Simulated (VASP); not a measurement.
# NiO2 (R-3m) in VASP: notebook

Runs on NiO2. Level: PBEsol. Tasks: single point.

Program: VASP 6.6.1. These are calculated values, not measurements. Logs are shortened: lines on timing, memory, paths and dates and some standing lists are left out, and cuts for length are marked.

### Step 1. The cell of the first run

Symmetry: R-3m, No. 166, trigonal system. Conventional cell: a = 2.783 Å, b = 2.783 Å, c = 19.689 Å, α = 90.00°, β = 90.00°, γ = 120.00°. Ni (site symmetry -3m) has 6 O at 1.86 Å within 2.5 Å. Within 2.5 Å of O (site symmetry 3m) lie 3 Ni at 1.86 Å and 3 O at 2.46 Å.

### Step 2. Single point, PBEsol (14.67 Å³/atom)

Input file INCAR:

```
PREC = Accurate ; ENCUT = 520
EDIFF = 1E-6 ; ISMEAR = 0
SIGMA = 0.02 ; LREAL = F
LASPH = T ; NELM = 60
ALGO = Normal ; ISIF = 2
LWAVE = F ; LCHARG = F
GGA = PS ; NBANDS = 18
```

Input file KPOINTS:

```
regular mesh
0
Gamma
  12 12 12
```

Input file POSCAR:

```
NiO2
1.0
    1.3915017907      0.8033839334      6.5628849414
   -1.3915017907      0.8033839334      6.5628849414
    0.0000000000     -1.6067678669      6.5628849414
Ni O
1 2
Direct
    0.0000000000      0.0000000000      0.0000000000
    0.6192413675      0.6192413675      0.6192413675
    0.3807586325      0.3807586325      0.3807586325
```

Potentials or basis: VASP PAW PBE potentials, release 64 (Ni, O).

Launch:

```sh
cat potpaw_PBE.64/Ni/POTCAR potpaw_PBE.64/O/POTCAR > POTCAR
mpirun -np 1 vasp_std > vasp.out
```

OUTCAR:

```text
PREC = Accurate
   ENCUT = 520
   EDIFF = 1E-6
   ISMEAR = 0
   LREAL = F
   LASPH = T
   NELM = 60
   ISIF = 2
   GGA = PS

 ion  position               nearest neighbor table
   1  0.000  0.000  0.000-   2 1.86   3 1.86   2 1.86   2 1.86   3 1.86   3 1.86
   2  0.619  0.619  0.619-   1 1.86   1 1.86   1 1.86
   3  0.381  0.381  0.381-   1 1.86   1 1.86   1 1.86

  LATTYP: Found a trigonal (rhomboedric) cell.
 ALAT       =     6.7567123464
 COS(alpha) =     0.9151744519

  Lattice vectors:

 A1 = (   1.3915017907,   0.8033839334,   6.5628849414)
 A2 = (  -1.3915017907,   0.8033839334,   6.5628849414)
 A3 = (   0.0000000000,  -1.6067678669,   6.5628849414)

Analysis of symmetry for initial positions (statically):
=====================================================================
 Subroutine PRICEL returns:
 Original cell was already a primitive cell.

 Routine SETGRP: Setting up the symmetry group for a
 trigonal (rhombohedral) supercell.

 Subroutine GETGRP returns: Found 12 space group operations
 (whereof 12 operations were pure point group operations)
 out of a pool of 12 trial point group operations.

The static configuration has the point symmetry D_3d.

Analysis of symmetry for dynamics (positions and initial velocities):
=====================================================================
 Subroutine PRICEL returns:
 Original cell was already a primitive cell.

 Routine SETGRP: Setting up the symmetry group for a
 trigonal (rhombohedral) supercell.

 Subroutine GETGRP returns: Found 12 space group operations
 (whereof 12 operations were pure point group operations)
 out of a pool of 12 trial point group operations.

The dynamic configuration has the point symmetry D_3d.

 Subroutine INISYM returns: Found 12 space group operations
 (whereof 12 operations are pure point group operations),
 and found     1 'primitive' translations

----------------------------------------------------------------------------------------

                                     Primitive cell

  volume of cell :      44.0203

  direct lattice vectors                    reciprocal lattice vectors
     1.391501791  0.803383933  6.562884941     0.359324008  0.207455813  0.050790672
    -1.391501791  0.803383933  6.562884941    -0.359324008  0.207455813  0.050790672
     0.000000000 -1.606767867  6.562884941     0.000000000 -0.414911625  0.050790672

  length of vectors
     6.756712346  6.756712346  6.756712346     0.418008790  0.418008790  0.418008790

  position of ions in fractional coordinates (direct lattice)
     0.000000000  0.000000000  0.000000000
     0.619241368  0.619241368  0.619241368
     0.380758632  0.380758632  0.380758632

  ion indices of the primitive-cell ions
   primitive index   ion index
                 1           1
                 2           2
                 3           3

----------------------------------------------------------------------------------------

 KPOINTS: regular mesh

Automatic generation of k-mesh.
 Grid dimensions read from file:
 generate k-points for:   12   12   12

 Generating k-lattice:

  Cartesian coordinates                     Fractional coordinates (reciprocal lattice)
     0.029943667  0.017287984  0.004232556     0.083333333 -0.000000000  0.000000000
    -0.029943667  0.017287984  0.004232556    -0.000000000  0.083333333  0.000000000
     0.000000000 -0.034575969  0.004232556     0.000000000  0.000000000  0.083333333

  Length of vectors
     0.034834066  0.034834066  0.034834066

  Shift w.r.t. Gamma in fractional coordinates (k-lattice)
     0.000000000  0.000000000  0.000000000

 Subroutine IBZKPT returns following result:
 ===========================================

 Found    189 irreducible k-points:

 Following reciprocal coordinates:
            Coordinates               Weight
  0.000000  0.000000  0.000000      1.000000
  0.083333  0.000000 -0.000000      6.000000
  0.166667 -0.000000 -0.000000      6.000000
  0.250000 -0.000000 -0.000000      6.000000
  0.333333  0.000000  0.000000      6.000000
  0.416667  0.000000  0.000000      6.000000
[... 16 lines left out ...]
  0.500000  0.166667 -0.000000     12.000000
 -0.416667  0.166667  0.000000     12.000000
 [... further k-points ...]
   k-points           NKPTS =    189   k-points in BZ     NKDIM =    189   number of bands    NBANDS=     18
   number of dos      NEDOS =    301   number of ions     NIONS =      3
   total plane-waves  NPLWV = 125000
   dimension x,y,z NGX =    50 NGY =   50 NGZ =   50
   dimension x,y,z NGXF=   100 NGYF=  100 NGZF=  100
   ions per type =               1   2
   NGX,Y,Z   is equivalent  to a cutoff of  12.30, 12.30, 12.30 a.u.
   NGXF,Y,Z  is equivalent  to a cutoff of  24.60, 24.60, 24.60 a.u.
 SYSTEM =  unknown system
   PREC   = accura    normal or accurate (medium, high low for compatibility)
   ISTART =      0    job   : 0-new  1-cont  2-samecut
   ICHARG =      2    charge: 1-file 2-atom 10-const
   ISPIN  =      1    spin polarized calculation?
   LNONCOLLINEAR =      F non collinear calculations
   LSORBIT =      F    spin-orbit coupling
   LASPH  =      T    aspherical Exc in radial PAW
   ENCUT  =  520.0 eV  38.22 Ry    6.18 a.u.  12.56 12.56 12.56*2*pi/ulx,y,z
   NELM   =     60;   NELMIN=  2; NELMDL= -5     # of ELM steps
   EDIFF  = 0.1E-05   stopping-criterion for ELM
   LREAL  =      F    real-space projection
   EDIFFG = 0.1E-04   stopping-criterion for IOM
   NSW    =      0    number of steps for IOM
   IBRION =     -1    ionic relax: 0-MD 1-quasi-New 2-CG
   NFREE  =      0    steps in history (QN), initial steepest desc. (CG)
   ISIF   =      2    stress and relaxation
   ISYM   =      2    0-nonsym 1-usesym 2-fastsym
   POTIM  = 0.5000    time-step for ionic-motion
   TEBEG  =    0.0;   TEEND  =   0.0 temperature during run
   PSTRESS=    0.0 pullay stress
   NELECT =      22.0000    total number of electrons
   NUPDOWN=      -1.0000    fix difference up-down
   EMIN   =  10.00;   EMAX   =-10.00  energy-range for DOS
   EFERMI =   0.00;   METHOD = LEGACY
   ISMEAR =     0;   SIGMA  =   0.02  broadening in eV -4-tet -1-fermi 0-gaus
   EFERMI_NEDOS =   21; number of points for ismear=-14 and -15
   IALGO  =     38    algorithm
   IMIX   =      4    mixing-type and parameters
     AMIX     =   0.40;   BMIX     =  1.00
     AMIX_MAG =   1.60;   BMIX_MAG =  1.00
  volume/ion in A,a.u.               =      14.67        99.02
  Fermi-wavevector in a.u.,A,eV,Ry     =   1.299166  2.455068 22.964362  1.687833
  Thomas-Fermi vector in A             =   2.430448
   LORBIT       =      0    0 simple, 1 ext, 2 COOP (PROOUT), +10 PAW based schemes
   GGA     = PS    functional components
   LHFCALC =     F    Hartree Fock is set to
   AEXX    =    0.0000 exact exchange contribution
   IVDW    =     0    specifies the selected vdW correction
   LEPSILON=     F    determine dielectric tensor
   LRPA    =     F    only Hartree local field effects (RPA)
 non-spin polarized calculation
 Gauss-broadening in eV      SIGMA  =   0.02
  energy-cutoff  :      520.00
  volume of cell :       44.02
 maximum number of plane-waves:      1197
   NGX = 25   NGY = 25   NGZ = 25

 number of electron      21.9999996 magnetization

 Free energy of the ion-electron system (eV)
  ---------------------------------------------------
  ext. energy  EPLUGINS =         0.00000000
  ---------------------------------------------------
  free energy    TOTEN  =       -18.75760739 eV

  energy without entropy =      -18.75760739  energy(sigma->0) =      -18.75760739

 E-fermi :  -0.4279     XC(G=0):  -8.4026

 val. band max:       -0.5668484564   @ k =  -0.4167   0.5000   0.4167
 cond. band min:       0.6863442593   @ k =   0.4167   0.4167   0.1667
 fundamental gap:      1.2531927157
 Fermi energy:        -0.4279111012

 k-point     1 :       0.0000    0.0000    0.0000
  band No.  band energies     occupation
      1     -20.1106      2.00000
      2     -17.6408      2.00000
      3      -6.1018      2.00000
      4      -6.1018      2.00000
      5      -5.9742      2.00000
      6      -2.6138      2.00000
[... 10 lines left out ...]
     17      13.9516      0.00000
     18      19.4725      0.00000

 k-point     2 :       0.0833    0.0000   -0.0000
  band No.  band energies     occupation
      1     -20.0158      2.00000
      2     -17.6449      2.00000
      3      -6.1578      2.00000
      4      -6.0429      2.00000
      5      -5.8771      2.00000
      6      -2.9112      2.00000
[... 10 lines left out ...]
     17      14.1455      0.00000
     18      18.7086      0.00000

 k-point     3 :       0.1667   -0.0000   -0.0000
  band No.  band energies     occupation
      1     -19.7450      2.00000
      2     -17.6602      2.00000
      3      -6.2678      2.00000
      4      -5.8812      2.00000
      5      -5.6078      2.00000
      6      -3.7026      2.00000
[... 10 lines left out ...]
     17      14.7074      0.00000
     18      17.2664      0.00000

 k-point     4 :       0.2500   -0.0000   -0.0000
  band No.  band energies     occupation
      1     -19.3409      2.00000
      2     -17.6947      2.00000
      3      -6.3550      2.00000
      4      -5.6659      2.00000
      5      -5.3221      2.00000
      6      -4.5275      2.00000
[... 10 lines left out ...]
     17      15.4810      0.00000
     18      16.0089      0.00000

 k-point     5 :       0.3333    0.0000    0.0000
  band No.  band energies     occupation
      1     -18.8743      2.00000
      2     -17.7608      2.00000
      3      -6.5634      2.00000
      4      -5.5144      2.00000
      5      -5.4823      2.00000
      6      -4.4671      2.00000
[... 10 lines left out ...]
     17      15.1138      0.00000
     18      16.0010      0.00000

 k-point     6 :       0.4167    0.0000    0.0000
  band No.  band energies     occupation
      1     -18.4369      2.00000
      2     -17.8804      2.00000
      3      -7.0149      2.00000
      4      -5.3992      2.00000
      5      -5.3941      2.00000
      6      -4.2342      2.00000
[... 10 lines left out ...]
     17      14.7313      0.00000
     18      15.3782      0.00000

 k-point     7 :       0.5000   -0.0000   -0.0000
  band No.  band energies     occupation
      1     -18.1432      2.00000
      2     -18.0512      2.00000
      3      -7.2282      2.00000
      4      -5.3756      2.00000
      5      -5.1994      2.00000
      6      -4.2920      2.00000
[... 10 lines left out ...]
     17      14.5642      0.00000
     18      15.0256      0.00000

 k-point     8 :       0.0833    0.0833   -0.0000
  band No.  band energies     occupation
      1     -20.0157      2.00000
      2     -17.6449      2.00000
      3      -6.1579      2.00000
      4      -6.0429      2.00000
      5      -5.8764      2.00000
      6      -2.9111      2.00000
[... 10 lines left out ...]
     17      14.1594      0.00000
     18      18.7130      0.00000
[... 229 lines left out ...]
     17      14.7285      0.00000
     18      17.3061      0.00000

 k-point    20 :       0.2500    0.1667   -0.0000
  band No.  band energies     occupation
      1     -19.4952      2.00000
      2     -17.6789      2.00000
      3      -6.3058      2.00000
      4      -5.7719      2.00000
      5      -5.3874      2.00000
      6      -4.1397      2.00000
[... 10 lines left out ...]
     17      15.2044      0.00000
     18      16.5047      0.00000

 k-point    21 :       0.3333    0.1667    0.0000
  band No.  band energies     occupation
      1     -19.1261      2.00000
      2     -17.7136      2.00000
      3      -6.2826      2.00000
      4      -5.7615      2.00000
      5      -5.1796      2.00000
      6      -4.3982      2.00000
[... 10 lines left out ...]
     17      15.5252      0.00000
     18      15.9389      0.00000

 k-point    22 :       0.4167    0.1667   -0.0000
  band No.  band energies     occupation
      1     -18.7078      2.00000
      2     -17.7711      2.00000
      3      -6.3164      2.00000
      4      -5.9688      2.00000
      5      -5.0983      2.00000
      6      -4.3240      2.00000
[... 10 lines left out ...]
     17      14.9302      0.00000
     18      15.9345      0.00000

 k-point    23 :       0.5000    0.1667   -0.0000
  band No.  band energies     occupation
      1     -18.3286      2.00000
      2     -17.8656      2.00000
      3      -6.6840      2.00000
      4      -5.9528      2.00000
      5      -4.9073      2.00000
      6      -4.2229      2.00000
[... 10 lines left out ...]
     17      14.6720      0.00000
     18      15.6376      0.00000

 k-point    24 :      -0.4167    0.1667    0.0000
  band No.  band energies     occupation
      1     -18.0968      2.00000
      2     -17.9878      2.00000
      3      -6.8659      2.00000
      4      -5.9305      2.00000
      5      -4.5565      2.00000
      6      -4.4785      2.00000
[... 10 lines left out ...]
     17      14.7996      0.00000
     18      15.4210      0.00000

 [... further k-points ...]

------------------------ aborting loop because EDIFF is reached ----------------------------------------

  FORCE on cell =-STRESS in cart. coord.  units (eV):
  Direction    XX          YY          ZZ          XY          YZ          ZX
  --------------------------------------------------------------------------------------
  -------------------------------------------------------------------------------------
  Total        0.1690100      0.1690100      0.0542460     -0.0000000     -0.0000000      0.0000000
  in kB        6.1513445      6.1513445      1.9743566     -0.0000000     -0.0000000      0.0000000
  external PRESSURE =       4.7590152 kB  Pullay stress =       0.0000000 kB

 VOLUME and BASIS-vectors are now :
 -----------------------------------------------------------------------------
  energy-cutoff  :      520.00
  volume of cell :       44.02
      direct lattice vectors                 reciprocal lattice vectors
     1.391501791  0.803383933  6.562884941     0.359324008  0.207455813  0.050790672
    -1.391501791  0.803383933  6.562884941    -0.359324008  0.207455813  0.050790672
     0.000000000 -1.606767867  6.562884941     0.000000000 -0.414911625  0.050790672

 POSITION                                       TOTAL-FORCE (eV/Angst)
 -----------------------------------------------------------------------------------
      0.00000      0.00000      0.00000         0.000000      0.000000     -0.000000
      0.00000     -0.00000     12.19203         0.000000      0.000000     -0.061852
      0.00000     -0.00000      7.49663         0.000000     -0.000000      0.061852
 -----------------------------------------------------------------------------------
    total drift:                                0.000000      0.000000     -0.000000

  FREE ENERGIE OF THE ION-ELECTRON SYSTEM (eV)
  ---------------------------------------------------
  free  energy   TOTEN  =       -18.7576073869 eV

  energy  without entropy=      -18.7576073869  energy(sigma->0) =      -18.75760739
```

Run time: 17 min. Hardware: 1 thread of Intel Xeon Platinum 8259CL at 2.50GHz (Skylake/Cascade Lake), shared host; peak memory 0.42 GiB.

Results:

* Free energy: -18.7576 eV
* Pressure: 0.5 GPa
* Largest force: 0.062 eV/Å
* Band gap on the k mesh: 1.25 eV (least direct gap 1.49 eV)

Forces on the atoms (eV/Å):
```
Ni   0.000  0.000  0.000
O    0.000  0.000 -0.062
O    0.000  0.000  0.062
```

Levels at points of the mesh, in eV from the valence-band top:
| k point | band 7 | band 8 | band 9 | band 10 | band 11 | band 12 | band 13 | band 14 | band 15 | band 16 |
| --- | --- | --- | --- | --- | --- | --- | --- | --- | --- | --- |
| (0.00, 0.00, 0.00) | -2.05 | -1.25 | -0.95 | -0.95 | -0.10 | 2.43 | 2.43 | 7.12 | 10.68 | 11.07 |
| (0.50, 0.00, 0.00) | -2.67 | -1.72 | -1.65 | -1.56 | -0.93 | 1.77 | 2.32 | 12.19 | 12.72 | 13.80 |
| (0.50, 0.50, 0.00) | -2.67 | -1.70 | -1.65 | -1.56 | -0.93 | 1.75 | 2.32 | 12.44 | 13.04 | 13.29 |
| (0.50, 0.50, 0.50) | -2.05 | -1.34 | -0.95 | -0.95 | -0.07 | 2.43 | 2.43 | 7.99 | 8.89 | 11.59 |

Caveat: the PAW data sets were made with another functional, which shifts forces and pressure a little; the run has no spin polarisation. A k mesh can miss the band edges.

### Step 3. Single point, PBEsol (15.14 Å³/atom)

This run uses another cell than the first one, of 15.14 Å³/atom.

Input file INCAR:

```
ALGO     = Normal         # electronic algorithm
EDIFF    = 1E-6           # SCF threshold, eV
ENCUT    = 520            # plane-wave cutoff, eV
GGA      = PS             # functional
ISIF     = 2              # what is computed and relaxed
ISMEAR   = 0              # smearing method
LASPH    = True           # aspherical terms in the spheres
LCHARG   = True           # write CHGCAR
LELF     = True           # ELF
LREAL    = False          # projectors in reciprocal space
LVHAR    = True         
LWAVE    = False          # write WAVECAR
NBANDS   = 18             # bands
NELM     = 60             # most SCF steps
PREC     = Accurate       # precision mode
SIGMA    = 0.02           # smearing width, eV
```

Input file KPOINTS:

```
k-points
0
Gamma
  12 12 12
```

Input file POSCAR:

```
NiO2
1.0
    1.3914836486      0.8033734591      6.7725153121
   -1.3914836486      0.8033734591      6.7725153121
    0.0000000000     -1.6067469182      6.7725153121
Ni O
1 2
Direct
    0.0000000000      0.0000000000      0.0000000000
    0.6207089526      0.6207089526      0.6207089526
    0.3792910474      0.3792910474      0.3792910474
```

Potentials or basis: VASP PAW PBE potentials, release 64 (Ni, O).

Launch:

```sh
cat potpaw_PBE.64/Ni/POTCAR potpaw_PBE.64/O/POTCAR > POTCAR
mpirun -np 1 vasp_std > vasp.out
```

Wall time 27 min (1 thread of Intel Xeon Platinum 8259CL at 2.50GHz (Skylake/Cascade Lake), shared host); peak memory 0.47 GiB.

The run converged. Its results:

```yaml
Free_energy: -18.7574 eV
Pressure: 0.5 GPa
Largest_force: 0.062 eV/Å
Band_gap_on_the_k_mesh: 1.26 eV (least direct gap 1.49 eV)
```

Forces in eV/Å, atoms in the order of the input:
```
Ni   0.000  0.000  0.000
O    0.000  0.000 -0.062
O    0.000  0.000  0.062
```

Stress tensor (GPa, compression positive):
```
0.59 0.00 0.00
0.00 0.59 0.00
0.00 0.00 0.21
```

Levels at points of the mesh, in eV from the valence-band top:
```tsv
k point	band 9	band 10	band 11	band 12	band 13	band 14
(0.00, 0.00, 0.00)	-0.94	-0.94	-0.10	2.43	2.43	7.08
(0.50, 0.00, 0.00)	-1.65	-1.56	-0.92	1.77	2.32	12.20
(0.50, 0.50, 0.00)	-1.65	-1.56	-0.92	1.76	2.32	12.44
(0.50, 0.50, 0.50)	-0.94	-0.94	-0.07	2.43	2.43	7.87
```

Caveat: the PAW data sets were made with another functional, which shifts forces and pressure a little; the run has no spin polarisation. Spin polarisation is off, so any magnetic state and its effect on volume and gap are missing.

[end of part 1 of 3]
